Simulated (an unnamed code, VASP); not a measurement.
**In5PtCl: VASP beside the unnamed code**

The input INCAR:

```
SYSTEM = In5PtCl
  ALGO = Normal
  EDIFF = 1E-6
  EDIFFG = -0.04
  ENCUT = 600
  GGA = PE
  IBRION = 2
  ISIF = 3
  ISMEAR = 0
  LASPH = .True.
  LCHARG = .False.
  LREAL = .False.
  LWAVE = .False.
  NELM = 80
  NSW = 90
  PREC = Accurate
  SIGMA = 0.1
```

Contents of KPOINTS:

```
k-points
0
Gamma
  4 4 2
  0 0 0
```

File POSCAR:

```
In5PtCl
1.0
    4.4768437500      0.0000000000      0.0000000000
    0.0000000000      4.4768437500      0.0000000000
    0.0000000000      0.0000000000      7.8629117100
In Pt Cl
5 1 1
Direct
    0.5000000000      0.0000000000      0.7261999800
    0.0000000000      0.5000000000      0.7261999800
    0.5000000000      0.0000000000      0.2738000200
    0.0000000000      0.5000000000      0.2738000200
    0.0000000000      0.0000000000      0.0000000000
    0.5000000000      0.5000000000      0.0000000000
    0.0000000000      0.0000000000      0.5000000000
```

Input for the unnamed code:

```yaml
crystal:
  lattice:
    - [4.47684375, 0.0, 0.0]
    - [0.0, 4.47684375, 0.0]
    - [0.0, 0.0, 7.86291171]
  atoms:
    - { symbol: In, position: [0.5, 0.0, 0.72619998] }
    - { symbol: In, position: [0.0, 0.5, 0.72619998] }
    - { symbol: In, position: [0.5, 0.0, 0.27380002] }
    - { symbol: In, position: [0.0, 0.5, 0.27380002] }
    - { symbol: In, position: [0.0, 0.0, 0.0] }
    - { symbol: Pt, position: [0.5, 0.5, 0.0] }
    - { symbol: Cl, position: [0.0, 0.0, 0.5] }
basis:
  ecutwfc: 420
kpoints:
  mp_grid: { grid: [4, 4, 2] }
hamiltonian:
  xc: pbe
scf:
  occupations: { method: gaussian, width: 0.1 }
  lower_state_search: "off"
output:
  forces: true
  stress: true
  eigenvalues: true
relax:
  adjacent_minimum: "off"
  f_tol: 0.04
  max_steps: 70
  cell: { stress_tol: 0.4 }
```

Change from the starting cell: species swapped into the ZnPd5Se type (P4/mmm, No. 123).

Alike in both runs: task relaxation of cell and atoms; functional PBE; k mesh 4 × 4 × 2; occupations gaussian, width 0.1 eV; no spin polarisation.

```csv
,VASP,unnamed code
version,VASP 6.6.1,unnamed code
potentials or method,"VASP PAW PBE potentials, release 64 (In_d, Pt, Cl)","scalar-relativistic, plane waves, PAW"
plane-wave cutoff (eV),600,420
valence electrons in the cell,82,90
```

VASP gave:

```
gap on the k mesh at the Fermi level, each at its own relaxed structure (eV)  : none
relaxed volume (Å³/atom)                                                      : 26.68
relaxed length of the cell vector where the two differ most in proportion (Å) : 9.710
```

Task: Estimate the unnamed code's values.

Result: gap on the k mesh at the Fermi level, each at its own relaxed structure (eV): none; relaxed volume (Å³/atom): 27.90; relaxed length of the cell vector where the two differ most in proportion (Å): 8.868.

A gap of «none» marks a metal or a gap that the smearing closes. One of these differences is far larger than is usual between the two programs; its cause wasn't traced. VASP's potentials hold 82 valence electrons a cell and the unnamed code's 90, so a difference there can come from the potentials and not from the codes.

The k mesh is coarse, so the values compare programs but aren't converged. Spin-orbit coupling is off throughout. Noted on VASP's run: the volume moved by over 15 %.

Run times:

- unnamed code: 53 s of wall time on 1 thread of an Intel Xeon Platinum 8488C (Sapphire Rapids), started by `dft run input.yaml --threads 1 --pin off --max-ram 2560MiB --backend cpu --events-out ev --progress --plain --runs-dir out`.

Each run was timed once on a shared host, so it is rough. The unnamed code's time covers its whole relaxation, of 7 steps. The unnamed code was a development build. These times show the scale of the cost.
